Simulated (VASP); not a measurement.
MgSn7O15 (a cell with a defect), 23 atoms in the cell. The cell holds a defect, 23 atoms: a = 6.827 Å, b = 6.827 Å, c = 6.476 Å, α = 90.00°, β = 90.00°, γ = 90.00°. 

```yaml
Program: VASP 6.6.1
Task: single point
Functional: PBE
Potentials_or_basis: VASP PAW PBE potentials, release 64 (Sn_d, O, Mg)
Cutoff: 520 eV
k_mesh: 1 × 1 × 1, shifted
Occupations: fermi-dirac, width 0.01 eV
Spin: no spin polarisation
Dipole_correction: no
Further_INCAR_settings: ALGO = Normal; EDIFF = 1e-06; NBANDS = 112
```

Potentials or basis: VASP PAW PBE potentials, release 64 (Sn_d, O, Mg).

Launch:

```sh
$ cat potpaw_PBE.64/Sn_d/POTCAR potpaw_PBE.64/O/POTCAR potpaw_PBE.64/Mg/POTCAR > POTCAR
$ mpirun -np 1 vasp_std > vasp.out
```

Hardware: 1 thread of Intel Xeon 8259CL, with other jobs on the host.

Task: Estimate the wall time of this run.

Result: Wall time 3.9 min on 1 thread of Intel Xeon 8259CL (shared host), peak memory 0.39 GiB. Counts: scf iterations 17, k points 4.
